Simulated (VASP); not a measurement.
# SiSe2 (Ibam) in VASP: single point with PBE+D3(BJ)

Aim: the single point of SiSe2 with PBE+D3(BJ).

Everything below comes from runs of VASP 6.6.1. Logs are shortened: lines on timing, memory, paths and dates and some standing lists are left out, and cuts for length are marked.

## (1) The cell of the first run

Symmetry: Ibam, No. 72, orthorhombic system. The conventional cell has a = 5.854 Å, b = 9.495 Å, c = 5.838 Å, α = 90.00°, β = 90.00°, γ = 90.00°. Si (site symmetry 222) has 4 Se at 2.30 Å and 2 Si at 2.92 Å within 3.0 Å. Within 3.0 Å of Se (site symmetry m) lie 2 Si at 2.30 Å.

## (2) Single point, PBE+D3(BJ)

File INCAR:

```
SYSTEM = SiSe2
ALGO     = Normal         ! electronic algorithm
EDIFF    = 1E-6           ! SCF threshold, eV
ENCUT    = 500            ! plane-wave cutoff, eV
GGA      = PE             ! functional
GGA_COMPAT= .FALSE.      
ISIF     = 2              ! what is computed and relaxed
ISMEAR   = 0              ! smearing method
IVDW     = 12             ! dispersion correction
LASPH    = .TRUE.         ! aspherical terms in the spheres
LCHARG   = .TRUE.         ! write CHGCAR
LELF     = .TRUE.         ! ELF
LREAL    = .FALSE.        ! projectors in reciprocal space
LVHAR    = .TRUE.       
LWAVE    = .FALSE.        ! write WAVECAR
NBANDS   = 25             ! bands
NELM     = 120            ! most SCF steps
PREC     = Accurate       ! precision mode
SIGMA    = 0.01           ! smearing width, eV
```

File KPOINTS:

```
k-points
0
G
  8 8 8
  0 0 0
```

File POSCAR:

```
SiSe2
1.0
   -2.9269800323      4.7473482437      2.9187620380
    2.9269800323     -4.7473482437      2.9187620380
    2.9269800323      4.7473482437     -2.9187620380
Si Se
2 4
Direct
    0.7500000000      0.7500000000      0.0000000000
    0.2500000000      0.2500000000      0.0000000000
    0.1262989260      0.2227421767      0.3490411027
    0.8737010740      0.7772578233      0.6509588973
    0.6262989260      0.2772578233      0.9035567493
    0.3737010740      0.7227421767      0.0964432507
```

Potentials or basis: VASP PAW PBE potentials, release 64 (Si, Se).

The run is started by

```console
$ cat potpaw_PBE.64/Si/POTCAR potpaw_PBE.64/Se/POTCAR > POTCAR
$ mpirun -np 1 vasp_std > vasp.out
```

OUTCAR:

```text
SYSTEM = SiSe2
   EDIFF = 1E-6
   ENCUT = 500
   GGA = PE
   ISIF = 2
   ISMEAR = 0
   IVDW = 12
   LASPH = .TRUE.
   LREAL = .FALSE.
   NELM = 120
   PREC = Accurate
 IVDW          = 12

 ion  position               nearest neighbor table
   1  0.750  0.750  0.000-   6 2.30   4 2.30   3 2.30   5 2.30   2 2.92   2 2.92
   2  0.250  0.250  0.000-   5 2.30   3 2.30   4 2.30   6 2.30   1 2.92   1 2.92
   3  0.126  0.223  0.349-   2 2.30   1 2.30
   4  0.874  0.777  0.651-   1 2.30   2 2.30
   5  0.626  0.277  0.904-   2 2.30   1 2.30
   6  0.374  0.723  0.096-   1 2.30   2 2.30

  LATTYP: Found a body centered orthorhombic cell.
 ALAT       =     5.8375240760
 B/A-ratio  =     1.0028155753
 C/A-ratio  =     1.6264937607

  Lattice vectors:

 A1 = (   2.9269800323,   4.7473482437,  -2.9187620380)
 A2 = (  -2.9269800323,   4.7473482437,   2.9187620380)
 A3 = (   2.9269800323,  -4.7473482437,   2.9187620380)

Analysis of symmetry for initial positions (statically):
=====================================================================
 Subroutine PRICEL returns:
 Original cell was already a primitive cell.

 Routine SETGRP: Setting up the symmetry group for a
 body centered orthorhombic supercell.

 Subroutine GETGRP returns: Found  8 space group operations
 (whereof  4 operations were pure point group operations)
 out of a pool of  8 trial point group operations.

The static configuration has the point symmetry C_2h.
 The point group associated with its full space group is D_2h.

Analysis of symmetry for dynamics (positions and initial velocities):
=====================================================================
 Subroutine PRICEL returns:
 Original cell was already a primitive cell.

 Routine SETGRP: Setting up the symmetry group for a
 body centered orthorhombic supercell.

 Subroutine GETGRP returns: Found  8 space group operations
 (whereof  4 operations were pure point group operations)
 out of a pool of  8 trial point group operations.

The dynamic configuration has the point symmetry C_2h.
 The point group associated with its full space group is D_2h.

 Subroutine INISYM returns: Found  8 space group operations
 (whereof  4 operations are pure point group operations),
 and found     1 'primitive' translations

----------------------------------------------------------------------------------------

                                     Primitive cell
[... 101 lines left out ...]
   EDIFFG = 0.1E-04   stopping-criterion for IOM
   NSW    =      0    number of steps for IOM
   IBRION =     -1    ionic relax: 0-MD 1-quasi-New 2-CG
   NFREE  =      0    steps in history (QN), initial steepest desc. (CG)
   ISIF   =      2    stress and relaxation
   ISYM   =      2    0-nonsym 1-usesym 2-fastsym
   POTIM  = 0.5000    time-step for ionic-motion
   TEBEG  =    0.0;   TEEND  =   0.0 temperature during run
   PSTRESS=    0.0 pullay stress
   NELECT =      32.0000    total number of electrons
   NUPDOWN=      -1.0000    fix difference up-down
   EMIN   =  10.00;   EMAX   =-10.00  energy-range for DOS
   EFERMI =   0.00;   METHOD = LEGACY
   ISMEAR =     0;   SIGMA  =   0.01  broadening in eV -4-tet -1-fermi 0-gaus
   EFERMI_NEDOS =   21; number of points for ismear=-14 and -15
   IALGO  =     38    algorithm
   IMIX   =      4    mixing-type and parameters
     AMIX     =   0.40;   BMIX     =  1.00
     AMIX_MAG =   1.60;   BMIX_MAG =  1.00
  volume/ion in A,a.u.               =      27.04       182.46
  Fermi-wavevector in a.u.,A,eV,Ry     =   0.952975  1.800862 12.356293  0.908162
  Thomas-Fermi vector in A             =   2.081588
   LORBIT       =      0    0 simple, 1 ext, 2 COOP (PROOUT), +10 PAW based schemes
   GGA     = PE    functional components
   LHFCALC =     F    Hartree Fock is set to
   AEXX    =    0.0000 exact exchange contribution
   IVDW    =    12    specifies the selected vdW correction
   LEPSILON=     F    determine dielectric tensor
   LRPA    =     F    only Hartree local field effects (RPA)
 non-spin polarized calculation
 Gauss-broadening in eV      SIGMA  =   0.01
  energy-cutoff  :      500.00
  volume of cell :      162.23
 maximum number of plane-waves:      4145
 NGX is ok and might be reduce to    48

 number of electron      32.0000000 magnetization

 Free energy of the ion-electron system (eV)
  ---------------------------------------------------
  ext. energy  EPLUGINS =         0.00000000
  ---------------------------------------------------
  free energy    TOTEN  =       -27.39442013 eV

  energy without entropy =      -27.39442013  energy(sigma->0) =      -27.39442013

 E-fermi :   2.2827     XC(G=0):  -8.4487

 val. band max:        2.2279196768   @ k =  -0.3750   0.3750   0.2500
 cond. band min:       3.7338103400   @ k =   0.5000   0.5000   0.5000
 fundamental gap:      1.5058906632
 Fermi energy:         2.2826724313

 k-point     1 :       0.0000    0.0000    0.0000
  band No.  band energies     occupation
      1     -12.2418      2.00000
      2     -10.4062      2.00000
      3     -10.1155      2.00000
      4      -9.8421      2.00000
      5      -5.3056      2.00000
      6      -4.3135      2.00000
[... 661 lines left out ...]
     24       7.7744      0.00000
     25       9.6553      0.00000

 [... further k-points ...]

------------------------ aborting loop because EDIFF is reached ----------------------------------------

 Edisp (eV)   -1.69274

 E8    (eV) :    -0.6949

  FORCE on cell =-STRESS in cart. coord.  units (eV):
  Direction    XX          YY          ZZ          XY          YZ          ZX
  --------------------------------------------------------------------------------------
  -------------------------------------------------------------------------------------
  Total       0.11973     0.09347     0.12136     0.00000     0.00000     0.00000
  in kB       1.18245     0.92311     1.19852     0.00000     0.00000     0.00000
  external pressure =        1.10 kB  Pullay stress =        0.00 kB

 VOLUME and BASIS-vectors are now :
 -----------------------------------------------------------------------------
  energy-cutoff  :      500.00
  volume of cell :      162.23
      direct lattice vectors                 reciprocal lattice vectors
    -2.926980032  4.747348244  2.918762038     0.000000000  0.105321955  0.171305503
     2.926980032 -4.747348244  2.918762038     0.170824534  0.000000000  0.171305503
     2.926980032  4.747348244 -2.918762038     0.170824534  0.105321955  0.000000000

 POSITION                                       TOTAL-FORCE (eV/Angst)
 -----------------------------------------------------------------------------------
      0.00000      0.00000      4.37814        -0.000000     -0.000000      0.000000
      0.00000      0.00000      1.45938        -0.000000     -0.000000     -0.000000
      1.30392      1.19917      0.00000         0.021097      0.018892     -0.000000
      1.62306      3.54818      2.91876        -0.021097     -0.018892      0.000000
      1.62306      5.94652     -0.00000        -0.021097      0.018892      0.000000
      1.30392     -1.19917      2.91876         0.021097     -0.018892     -0.000000
 -----------------------------------------------------------------------------------
    total drift:                                0.000000      0.000000     -0.000000

  FREE ENERGIE OF THE ION-ELECTRON SYSTEM (eV)
  ---------------------------------------------------
  free  energy   TOTEN  =       -29.0871621003 eV

  energy  without entropy=      -29.0871621003  energy(sigma->0) =      -29.08716210
```

Run time: 6.6 min. Hardware: 1 thread of Intel Xeon 8259CL, shared host; peak memory 0.51 GiB.

What came out:

| Quantity | Value |
| --- | --- |
| Free energy | -29.0872 eV |
| Pressure | 0.1 GPa |
| Largest force | 0.028 eV/Å |
| Band gap on the k mesh | 1.51 eV (least direct gap 1.77 eV) |
| Dispersion energy per atom | -0.282 eV |

Forces on the atoms (eV/Å):
```
Si   0.000  0.000  0.000
Si   0.000  0.000  0.000
Se   0.021  0.019  0.000
Se  -0.021 -0.019  0.000
Se  -0.021  0.019  0.000
Se   0.021 -0.019  0.000
```
